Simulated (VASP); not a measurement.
BP, 2 atoms in the cell. It takes space group F-43m (No. 216, cubic). Conventional cell: a = 4.537 Å, b = 4.537 Å, c = 4.537 Å, α = 90.00°, β = 90.00°, γ = 90.00°. B (site symmetry -43m) has 4 P at 1.96 Å within 2.6 Å. P (site symmetry -43m) has 4 B at 1.96 Å within 2.6 Å. 

| Quantity | Value |
| --- | --- |
| Program | VASP 6.6.1 |
| Task | single point |
| Functional | PBE0 |
| Potentials or basis | VASP PAW PBE potentials, release 64 (B, P) |
| Cutoff | 420 eV |
| k mesh | 4 × 4 × 4 |
| Occupations | gaussian, width 0.01 eV |
| Spin | no spin polarisation |
| Dipole correction | no |
| Grid for exact exchange (PRECFOCK) | Normal |
| Further INCAR settings | ALGO = Normal; EDIFF = 1e-06; NBANDS = 11 |
| Share of exact exchange | 0.25 |

Potentials or basis: VASP PAW PBE potentials, release 64 (B, P).

Run with:

```sh
$ cat potpaw_PBE.64/B/POTCAR potpaw_PBE.64/P/POTCAR > POTCAR
$ cp INCAR.step1 INCAR
$ mpirun -np 1 vasp_std > vasp.out
$ cp INCAR.step2 INCAR
$ mpirun -np 1 vasp_std > vasp.out
```

Hardware: 1 thread of AMD EPYC 7R43 64-Core Processor (Zen 3), with other jobs on the host.

Q: Estimate the wall time of this run.

A: Wall time 57 s on 1 thread of AMD EPYC 7R43 64-Core Processor (Zen 3) (shared host), peak memory 0.09 GiB. Counts: k points 8.
